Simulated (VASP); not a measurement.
# SiC (P6_3mc) in VASP: further runs

The runs below take SiC through single point, with PBE, r2SCAN, HSE06.

All numbers are computed with VASP 6.6.1; they aren't measurements. Logs are shortened: lines on timing, memory, paths and dates and some standing lists are left out, and cuts for length are marked.

## (1) The cell of the first run

It takes space group P6_3mc (No. 186, hexagonal). Conventional cell: a = 2.923 Å, b = 2.923 Å, c = 4.799 Å, α = 90.00°, β = 90.00°, γ = 120.00°. Si (site symmetry 3m) has 4 C at 1.79 to 1.80 Å within 2.4 Å. C (site symmetry 3m) has 4 Si at 1.79 to 1.80 Å within 2.4 Å.

## (2) Single point, PBE (strain -4.9%)

The input, INCAR:

```
SYSTEM = SiC
PREC = Accurate
ENCUT = 520
EDIFF = 1E-6
ISMEAR = -1
SIGMA = 0.02
LREAL = .FALSE.
LASPH = .TRUE.
NELM = 80
ALGO = Normal
ISIF = 2
LWAVE = .FALSE.
LCHARG = .FALSE.
GGA = PE
NBANDS = 16
```

The input, KPOINTS:

```
regular mesh
0
G
  12 12 6
  0 0 0
```

The input, POSCAR:

```
SiC
1.0
    2.9234338163      0.0000000000      0.0000000000
   -1.4617169081      2.5317679512      0.0000000000
    0.0000000000      0.0000000000      4.7987321827
Si C
2 2
Direct
    0.3333333333      0.6666666667      0.4996982067
    0.6666666667      0.3333333333      0.9996982067
    0.3333333333      0.6666666667      0.8753017933
    0.6666666667      0.3333333333      0.3753017933
```

Potentials or basis: VASP PAW PBE potentials, release 64 (Si, C).

Started as:

```
> cat potpaw_PBE.64/Si/POTCAR potpaw_PBE.64/C/POTCAR > POTCAR
> mpirun -np 1 vasp_std > vasp.out
```

OUTCAR:

```text
SYSTEM = SiC
   PREC = Accurate
   ENCUT = 520
   EDIFF = 1E-6
   ISMEAR = -1
   LREAL = .FALSE.
   LASPH = .TRUE.
   NELM = 80
   ISIF = 2
   GGA = PE

 ion  position               nearest neighbor table
   1  0.333  0.667  0.500-   4 1.79   4 1.79   4 1.79   3 1.80   2 2.93   2 2.93   2 2.93   2 2.93
                             2 2.93   2 2.93
   2  0.667  0.333  1.000-   3 1.79   3 1.79   3 1.79   4 1.80   1 2.93   1 2.93   1 2.93   1 2.93
                             1 2.93   1 2.93
   3  0.333  0.667  0.875-   2 1.79   2 1.79   2 1.79   1 1.80
   4  0.667  0.333  0.375-   1 1.79   1 1.79   1 1.79   2 1.80

  LATTYP: Found a hexagonal cell.
 ALAT       =     2.9234338163
 C/A-ratio  =     1.6414711207

  Lattice vectors:

 A1 = (   2.9234338163,   0.0000000000,   0.0000000000)
 A2 = (  -1.4617169081,   2.5317679512,   0.0000000000)
 A3 = (   0.0000000000,   0.0000000000,   4.7987321827)

Analysis of symmetry for initial positions (statically):
=====================================================================
 Subroutine PRICEL returns:
 Original cell was already a primitive cell.

 Routine SETGRP: Setting up the symmetry group for a
 hexagonal supercell.

 Subroutine GETGRP returns: Found 12 space group operations
 (whereof  6 operations were pure point group operations)
 out of a pool of 24 trial point group operations.

The static configuration has the point symmetry C_3v.
 The point group associated with its full space group is C_6v.

Analysis of symmetry for dynamics (positions and initial velocities):
=====================================================================
 Subroutine PRICEL returns:
 Original cell was already a primitive cell.

 Routine SETGRP: Setting up the symmetry group for a
 hexagonal supercell.

 Subroutine GETGRP returns: Found 12 space group operations
 (whereof  6 operations were pure point group operations)
 out of a pool of 24 trial point group operations.

The dynamic configuration has the point symmetry C_3v.
 The point group associated with its full space group is C_6v.

 Subroutine INISYM returns: Found 12 space group operations
 (whereof  6 operations are pure point group operations),
 and found     1 'primitive' translations

----------------------------------------------------------------------------------------

                                     Primitive cell

  volume of cell :      35.5176

  direct lattice vectors                    reciprocal lattice vectors
     2.923433816  0.000000000  0.000000000     0.342063499  0.197490453  0.000000000
    -1.461716908  2.531767951  0.000000000     0.000000000  0.394980906  0.000000000
     0.000000000  0.000000000  4.798732183     0.000000000  0.000000000  0.208388375

  length of vectors
     2.923433816  2.923433816  4.798732183     0.394980906  0.394980906  0.208388375

  position of ions in fractional coordinates (direct lattice)
     0.333333333  0.666666667  0.499698207
     0.666666667  0.333333333  0.999698207
     0.333333333  0.666666667  0.875301793
     0.666666667  0.333333333  0.375301793

  ion indices of the primitive-cell ions
   primitive index   ion index
                 1           1
                 2           2
                 3           3
                 4           4

----------------------------------------------------------------------------------------

 KPOINTS: regular mesh

Automatic generation of k-mesh.
 Grid dimensions read from file:
 generate k-points for:   12   12    6

 Generating k-lattice:

  Cartesian coordinates                     Fractional coordinates (reciprocal lattice)
     0.028505292  0.016457538  0.000000000     0.083333333  0.000000000  0.000000000
     0.000000000  0.032915076  0.000000000     0.000000000  0.083333333  0.000000000
     0.000000000  0.000000000  0.034731396     0.000000000  0.000000000  0.166666667

  Length of vectors
     0.032915076  0.032915076  0.034731396

  Shift w.r.t. Gamma in fractional coordinates (k-lattice)
     0.000000000  0.000000000  0.000000000

 Subroutine IBZKPT returns following result:
 ===========================================

 Found     76 irreducible k-points:

 Following reciprocal coordinates:
            Coordinates               Weight
  0.000000  0.000000  0.000000      1.000000
  0.083333  0.000000  0.000000      6.000000
  0.166667  0.000000  0.000000      6.000000
  0.250000  0.000000  0.000000      6.000000
  0.333333  0.000000  0.000000      6.000000
  0.416667  0.000000  0.000000      6.000000
[... 16 lines left out ...]
  0.250000  0.000000  0.166667     12.000000
  0.333333  0.000000  0.166667     12.000000
 [... further k-points ...]
   k-points           NKPTS =     76   k-points in BZ     NKDIM =     76   number of bands    NBANDS=     16
   number of dos      NEDOS =    301   number of ions     NIONS =      4
   total plane-waves  NPLWV =  20736
   dimension x,y,z NGX =    24 NGY =   24 NGZ =   36
   dimension x,y,z NGXF=    48 NGYF=   48 NGZF=   72
   ions per type =               2   2
   NGX,Y,Z   is equivalent  to a cutoff of  13.65, 13.65, 12.47 a.u.
   NGXF,Y,Z  is equivalent  to a cutoff of  27.30, 27.30, 24.94 a.u.
 SYSTEM =  SiC
   PREC   = accura    normal or accurate (medium, high low for compatibility)
   ISTART =      0    job   : 0-new  1-cont  2-samecut
   ICHARG =      2    charge: 1-file 2-atom 10-const
   ISPIN  =      1    spin polarized calculation?
   LNONCOLLINEAR =      F non collinear calculations
   LSORBIT =      F    spin-orbit coupling
   LASPH  =      T    aspherical Exc in radial PAW
   ENCUT  =  520.0 eV  38.22 Ry    6.18 a.u.   5.44  5.44  8.92*2*pi/ulx,y,z
   NELM   =     80;   NELMIN=  2; NELMDL= -5     # of ELM steps
   EDIFF  = 0.1E-05   stopping-criterion for ELM
   LREAL  =      F    real-space projection
   EDIFFG = 0.1E-04   stopping-criterion for IOM
   NSW    =      0    number of steps for IOM
   IBRION =     -1    ionic relax: 0-MD 1-quasi-New 2-CG
   NFREE  =      0    steps in history (QN), initial steepest desc. (CG)
   ISIF   =      2    stress and relaxation
   ISYM   =      2    0-nonsym 1-usesym 2-fastsym
   POTIM  = 0.5000    time-step for ionic-motion
   TEBEG  =    0.0;   TEEND  =   0.0 temperature during run
   PSTRESS=    0.0 pullay stress
   NELECT =      16.0000    total number of electrons
   NUPDOWN=      -1.0000    fix difference up-down
   EMIN   =  10.00;   EMAX   =-10.00  energy-range for DOS
   EFERMI =   0.00;   METHOD = LEGACY
   ISMEAR =    -1;   SIGMA  =   0.02  broadening in eV -4-tet -1-fermi 0-gaus
   EFERMI_NEDOS =   21; number of points for ismear=-14 and -15
   IALGO  =     38    algorithm
   IMIX   =      4    mixing-type and parameters
     AMIX     =   0.40;   BMIX     =  1.00
     AMIX_MAG =   1.60;   BMIX_MAG =  1.00
  volume/ion in A,a.u.               =       8.88        59.92
  Fermi-wavevector in a.u.,A,eV,Ry     =   1.254971  2.371551 21.428517  1.574952
  Thomas-Fermi vector in A             =   2.388750
   LORBIT       =      0    0 simple, 1 ext, 2 COOP (PROOUT), +10 PAW based schemes
   GGA     = PE    functional components
   LHFCALC =     F    Hartree Fock is set to
   AEXX    =    0.0000 exact exchange contribution
   IVDW    =     0    specifies the selected vdW correction
   LEPSILON=     F    determine dielectric tensor
   LRPA    =     F    only Hartree local field effects (RPA)
 non-spin polarized calculation
  energy-cutoff  :      520.00
  volume of cell :       35.52
 maximum number of plane-waves:       990
 NGX is ok and might be reduce to    24

 number of electron      16.0000002 magnetization

 Free energy of the ion-electron system (eV)
  ---------------------------------------------------
  ext. energy  EPLUGINS =         0.00000000
  ---------------------------------------------------
  free energy    TOTEN  =       -29.23501965 eV

  energy without entropy =      -29.23501965  energy(sigma->0) =      -29.23501965

 E-fermi :  10.5354     XC(G=0): -12.0278

 val. band max:       10.0858215000   @ k =   0.0000   0.0000   0.0000
 cond. band min:      12.0594495146   @ k =   0.3333   0.3333   0.0000
 fundamental gap:      1.9736280147
 Fermi energy:        10.5354133593

 k-point     1 :       0.0000    0.0000    0.0000
  band No.  band energies     occupation
      1      -6.7538      2.00000
      2      -2.5828      2.00000
      3       0.4588      2.00000
      4       8.7083      2.00000
      5       8.7083      2.00000
      6       9.9594      2.00000
[... 8 lines left out ...]
     15      20.1741      0.00000
     16      22.1500      0.00000

 k-point     2 :       0.0833    0.0000    0.0000
  band No.  band energies     occupation
      1      -6.6180      2.00000
      2      -2.4677      2.00000
      3       0.5891      2.00000
      4       7.9847      2.00000
      5       8.4645      2.00000
      6       9.6339      2.00000
[... 8 lines left out ...]
     15      20.4594      0.00000
     16      21.1273      0.00000

 k-point     3 :       0.1667    0.0000    0.0000
  band No.  band energies     occupation
      1      -6.2138      2.00000
      2      -2.1317      2.00000
      3       0.9745      2.00000
      4       6.3617      2.00000
      5       7.9235      2.00000
      6       8.5099      2.00000
[... 8 lines left out ...]
     15      20.7599      0.00000
     16      20.7993      0.00000

 k-point     4 :       0.2500    0.0000    0.0000
  band No.  band energies     occupation
      1      -5.5518      2.00000
      2      -1.6136      2.00000
      3       1.5885      2.00000
      4       4.5204      2.00000
      5       7.0599      2.00000
      6       7.3445      2.00000
[... 8 lines left out ...]
     15      21.2267      0.00000
     16      21.7482      0.00000
[... 324 lines left out ...]
 k-point    22 :       0.1667    0.0000    0.1667
  band No.  band energies     occupation
      1      -6.0627      2.00000
      2      -2.7942      2.00000
      3       1.8539      2.00000
      4       6.4909      2.00000
      5       8.0232      2.00000
      6       8.1134      2.00000
[... 8 lines left out ...]
     15      20.8394      0.00000
     16      21.4337      0.00000

 k-point    23 :       0.2500    0.0000    0.1667
  band No.  band energies     occupation
      1      -5.4029      2.00000
      2      -2.2262      2.00000
      3       2.3414      2.00000
      4       4.7291      2.00000
      5       6.6322      2.00000
      6       7.4526      2.00000
[... 8 lines left out ...]
     15      21.8374      0.00000
     16      22.1916      0.00000

 k-point    24 :       0.3333    0.0000    0.1667
  band No.  band energies     occupation
      1      -4.5132      2.00000
      2      -1.5424      2.00000
      3       2.2804      2.00000
      4       3.8131      2.00000
      5       5.0639      2.00000
      6       6.9820      2.00000
[... 8 lines left out ...]
     15      22.9163      0.00000
     16      23.4428      0.00000

 [... further k-points ...]

------------------------ aborting loop because EDIFF is reached ----------------------------------------

  FORCE on cell =-STRESS in cart. coord.  units (eV):
  Direction    XX          YY          ZZ          XY          YZ          ZX
  --------------------------------------------------------------------------------------
  -------------------------------------------------------------------------------------
  Total       11.0417798     11.0417798     10.7695719      0.0000000      0.0000000     -0.0000000
  in kB      498.0878973    498.0878973    485.8087648      0.0000000      0.0000000     -0.0000000
  external PRESSURE =     493.9948531 kB  Pullay stress =       0.0000000 kB

 VOLUME and BASIS-vectors are now :
 -----------------------------------------------------------------------------
  energy-cutoff  :      520.00
  volume of cell :       35.52
      direct lattice vectors                 reciprocal lattice vectors
     2.923433816  0.000000000  0.000000000     0.342063499  0.197490453  0.000000000
    -1.461716908  2.531767951  0.000000000     0.000000000  0.394980906  0.000000000
     0.000000000  0.000000000  4.798732183     0.000000000  0.000000000  0.208388375

 POSITION                                       TOTAL-FORCE (eV/Angst)
 -----------------------------------------------------------------------------------
     -0.00000      1.68785      2.39792         0.000000      0.000000      0.006778
      1.46172      0.84392      4.79728        -0.000000     -0.000000      0.006778
     -0.00000      1.68785      4.20034         0.000000      0.000000     -0.006778
      1.46172      0.84392      1.80097        -0.000000     -0.000000     -0.006778
 -----------------------------------------------------------------------------------
    total drift:                                0.000000      0.000000     -0.000235

  FREE ENERGIE OF THE ION-ELECTRON SYSTEM (eV)
  ---------------------------------------------------
  free  energy   TOTEN  =       -29.2350196496 eV

  energy  without entropy=      -29.2350196496  energy(sigma->0) =      -29.23501965
```

It took 19 s on 1 thread of Intel Xeon Platinum 8488C (Sapphire Rapids), shared host; peak memory 0.16 GiB.

Results:

| Property | Result |
| --- | --- |
| Free energy | -29.2350 eV |
| Pressure | 49.4 GPa |
| Largest force | 0.007 eV/Å |
| Band gap on the k mesh | 1.97 eV (least direct gap 4.27 eV) |

Forces on the atoms (eV/Å):
```
Si   0.000  0.000  0.007
Si   0.000  0.000  0.007
C    0.000  0.000 -0.007
C    0.000  0.000 -0.007
```

Stress tensor (GPa, compression positive):
```
49.81  0.00  0.00
 0.00 49.81  0.00
 0.00  0.00 48.58
```

Levels at points of the mesh, in eV from the valence-band top:
| k point | band 6 | band 7 | band 8 | band 9 | band 10 | band 11 |
| --- | --- | --- | --- | --- | --- | --- |
| (0.00, 0.00, 0.00) | -0.13 | 0.00 | 0.00 | 6.15 | 7.63 | 7.63 |
| (0.50, 0.00, 0.00) | -3.74 | -3.63 | -1.23 | 3.04 | 4.36 | 7.74 |
| (0.00, 0.00, 0.50) | -0.74 | -0.74 | -0.74 | 7.24 | 7.24 | 8.22 |
| (0.50, 0.00, 0.50) | -2.65 | -2.49 | -2.49 | 3.58 | 3.58 | 5.96 |

Caveat: the cell differs from its parent crystal (strain -4.9%); the cell stands under pressure. A k mesh can miss the band edges.

(Continued in part 2 of 2.)
